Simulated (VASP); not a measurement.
# MgSe (rocksalt type) (Fm-3m) in VASP: notebook, part 2 of 2

VASP 6.6.1.

### Step 4. Single point, PBE

This run uses another cell than the first one, of 17.28 Å³/atom.

INCAR

```
PREC = Accurate
ENCUT = 600
EDIFF = 1E-6
ISMEAR = -1
SIGMA = 0.08
LREAL = False
LASPH = True
NELM = 120
ALGO = Normal
ISIF = 2
LWAVE = False
LCHARG = False
GGA = PE
NBANDS = 11
GGA_COMPAT = False
```

KPOINTS

```
regular mesh
0
Gamma
  14 14 14
```

POSCAR

```
MgSe
1.0
    0.0000000000      2.5851279024      2.5851279024
    2.5851279024      0.0000000000      2.5851279024
    2.5851279024      2.5851279024      0.0000000000
Mg Se
1 1
Direct
    0.0000000000      0.0000000000      0.0000000000
    0.5000000000      0.5000000000      0.5000000000
```

Potentials or basis: VASP PAW PBE potentials, release 64 (Mg, Se).

On the command line:

```sh
$ cat potpaw_PBE.64/Mg/POTCAR potpaw_PBE.64/Se/POTCAR > POTCAR
$ mpirun -np 1 vasp_std > vasp.out
```

OUTCAR:

```text
PREC = Accurate
   ENCUT = 600
   EDIFF = 1E-6
   ISMEAR = -1
   LREAL = False
   LASPH = True
   NELM = 120
   ISIF = 2
   GGA = PE

 ion  position               nearest neighbor table
   1  0.000  0.000  0.000-   2 2.59   2 2.59   2 2.59   2 2.59   2 2.59   2 2.59
   2  0.500  0.500  0.500-   1 2.59   1 2.59   1 2.59   1 2.59   1 2.59   1 2.59

  LATTYP: Found a face centered cubic cell.
 ALAT       =     5.1702558048

  Lattice vectors:

 A1 = (   0.0000000000,   2.5851279024,   2.5851279024)
 A2 = (   2.5851279024,   0.0000000000,   2.5851279024)
 A3 = (   2.5851279024,   2.5851279024,   0.0000000000)

Analysis of symmetry for initial positions (statically):
=====================================================================
 Subroutine PRICEL returns:
 Original cell was already a primitive cell.

 Routine SETGRP: Setting up the symmetry group for a
 face centered cubic supercell.

 Subroutine GETGRP returns: Found 48 space group operations
 (whereof 48 operations were pure point group operations)
 out of a pool of 48 trial point group operations.

The static configuration has the point symmetry O_h .

Analysis of symmetry for dynamics (positions and initial velocities):
=====================================================================
 Subroutine PRICEL returns:
 Original cell was already a primitive cell.

 Routine SETGRP: Setting up the symmetry group for a
 face centered cubic supercell.

 Subroutine GETGRP returns: Found 48 space group operations
 (whereof 48 operations were pure point group operations)
 out of a pool of 48 trial point group operations.

The dynamic configuration has the point symmetry O_h .

 Subroutine INISYM returns: Found 48 space group operations
 (whereof 48 operations are pure point group operations),
 and found     1 'primitive' translations

[... 119 lines left out ...]
   GGA     = PE    functional components
   LHFCALC =     F    Hartree Fock is set to
   AEXX    =    0.0000 exact exchange contribution
   IVDW    =     0    specifies the selected vdW correction
   LEPSILON=     F    determine dielectric tensor
   LRPA    =     F    only Hartree local field effects (RPA)
 non-spin polarized calculation
  energy-cutoff  :      600.00
  volume of cell :       34.55
 maximum number of plane-waves:      1185
 NGX is ok and might be reduce to    30
   NGX = 15   NGY = 15   NGZ = 15

 number of electron       8.0000001 magnetization

 Free energy of the ion-electron system (eV)
  ---------------------------------------------------
  ext. energy  EPLUGINS =         0.00000000
  ---------------------------------------------------
  free energy    TOTEN  =        -7.16929562 eV

  energy without entropy =       -7.16929556  energy(sigma->0) =       -7.16929559

 E-fermi :   5.8095     XC(G=0): -10.1496

 val. band max:        4.6986113849   @ k =   0.0000   0.0000   0.0000
 cond. band min:       6.7610955846   @ k =   0.5000   0.5000   0.0000
 fundamental gap:      2.0624841997
 Fermi energy:         5.8095152457

 k-point     1 :       0.0000    0.0000    0.0000
  band No.  band energies     occupation
      1      -9.2471      2.00000
      2       4.6986      2.00000
      3       4.6986      2.00000
      4       4.6986      2.00000
      5       8.4977      0.00000
      6      11.9997      0.00000
      7      11.9997      0.00000
      8      11.9997      0.00000
      9      14.9312      0.00000
     10      14.9312      0.00000
     11      15.8099      0.00000
[... 309 lines left out ...]
 k-point    24 :       0.2857    0.1429    0.0000
  band No.  band energies     occupation
      1      -8.4793      2.00000
      2       1.3633      2.00000
      3       3.6887      2.00000
      4       3.6892      2.00000
      5       9.8244      0.00000
      6      10.9441      0.00000
      7      11.7222      0.00000
      8      13.2350      0.00000
      9      15.1496      0.00000
     10      16.1044      0.00000
     11      17.2042      0.00000

 [... further k-points ...]

------------------------ aborting loop because EDIFF is reached ----------------------------------------

  FORCE on cell =-STRESS in cart. coord.  units (eV):
  Direction    XX          YY          ZZ          XY          YZ          ZX
  --------------------------------------------------------------------------------------
  -------------------------------------------------------------------------------------
  Total        3.6583704      3.6583704      3.6583704      0.0000000      0.0000000     -0.0000000
  in kB      169.6376154    169.6376154    169.6376154      0.0000000      0.0000000     -0.0000000
  external PRESSURE =     169.6376154 kB  Pullay stress =       0.0000000 kB

 VOLUME and BASIS-vectors are now :
 -----------------------------------------------------------------------------
  energy-cutoff  :      600.00
  volume of cell :       34.55
      direct lattice vectors                 reciprocal lattice vectors
     0.000000000  2.585127902  2.585127902    -0.193414028  0.193414028  0.193414028
     2.585127902  0.000000000  2.585127902     0.193414028 -0.193414028  0.193414028
     2.585127902  2.585127902  0.000000000     0.193414028  0.193414028 -0.193414028

 POSITION                                       TOTAL-FORCE (eV/Angst)
 -----------------------------------------------------------------------------------
      0.00000      0.00000      0.00000        -0.000000      0.000000      0.000000
      2.58513      2.58513      2.58513         0.000000     -0.000000     -0.000000
 -----------------------------------------------------------------------------------
    total drift:                               -0.000000     -0.000000      0.000000

  FREE ENERGIE OF THE ION-ELECTRON SYSTEM (eV)
  ---------------------------------------------------
  free  energy   TOTEN  =        -7.1692956153 eV

  energy  without entropy=       -7.1692955624  energy(sigma->0) =       -7.16929559
```

It took 65 s on 1 thread of Intel Xeon 8259CL, shared host; peak memory 0.21 GiB.

What came out:

```
Free energy            : -7.1693 eV
Pressure               : 17.0 GPa
Band gap on the k mesh : 2.06 eV (least direct gap 3.80 eV)
```

Levels at points of the mesh, in eV from the valence-band top:
```csv
k point,band 1,band 2,band 3,band 4,band 5,band 6,band 7,band 8
"(0.00, 0.00, 0.00)",-13.95,0.00,0.00,0.00,3.80,7.30,7.30,7.30
"(0.50, 0.00, 0.00)",-12.40,-5.90,-0.80,-0.80,4.01,6.27,6.27,9.72
"(0.50, 0.50, 0.00)",-11.94,-5.21,-2.22,-2.22,2.06,3.42,13.25,13.38
```

Caveat: the cell stands under pressure.
